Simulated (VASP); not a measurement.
MgS: single point with r2SCAN

The system is MgS.

```
CELL_PARAMETERS angstrom
0.00000 2.71755 2.60152
2.71755 0.00000 2.60152
2.71755 2.71755 0.00000
ATOMIC_POSITIONS crystal
Mg 0.00000 0.00000 0.00000
S 0.50000 0.50000 0.50000
```

This cell differs from its parent crystal: biaxial xy strain +4.5%.

```json
{
 "Program": "VASP 6.6.1",
 "Task": "single point",
 "Functional": "r2SCAN",
 "Potentials or basis": "VASP PAW PBE potentials, release 64 (Mg_sv, S)",
 "Cutoff": "920 eV",
 "k mesh": "8 × 8 × 8",
 "Occupations": "gaussian, width 0.01 eV",
 "Spin": "no spin polarisation"
}
```

* Pressure: -5.6 GPa
* Band gap on the k mesh: 3.13 eV (least direct gap 3.90 eV)

Stress tensor (GPa, compression positive):
```
-6.56  0.00  0.00
 0.00 -6.56  0.00
 0.00  0.00 -3.56
```

Levels at points of the mesh, in eV from the valence-band top:
| k point | band 5 | band 6 | band 7 | band 8 | band 9 | band 10 | band 11 | band 12 |
| --- | --- | --- | --- | --- | --- | --- | --- | --- |
| (0.00, 0.00, 0.00) | -12.77 | -0.20 | 0.00 | 0.00 | 3.90 | 8.37 | 8.37 | 8.81 |
| (0.50, 0.00, 0.00) | -11.65 | -4.48 | -0.65 | -0.55 | 5.00 | 7.14 | 7.62 | 10.30 |
| (0.50, 0.50, 0.00) | -11.24 | -3.87 | -1.71 | -1.71 | 3.13 | 5.00 | 12.51 | 13.25 |
| (0.50, 0.00, 0.50) | -11.38 | -3.90 | -1.72 | -1.36 | 3.33 | 5.15 | 12.04 | 13.08 |

Run time: 2.2 min on 1 thread of Intel(R) Xeon(R) 6975P-C (Granite Rapids), on a shared host, peak memory 0.3 GiB.

Caveat: the cell differs from its parent crystal (biaxial xy strain +4.5%); the cell stands under tension; the PAW data sets were made with another functional, which shifts forces and pressure a little. A k mesh can miss the band edges.
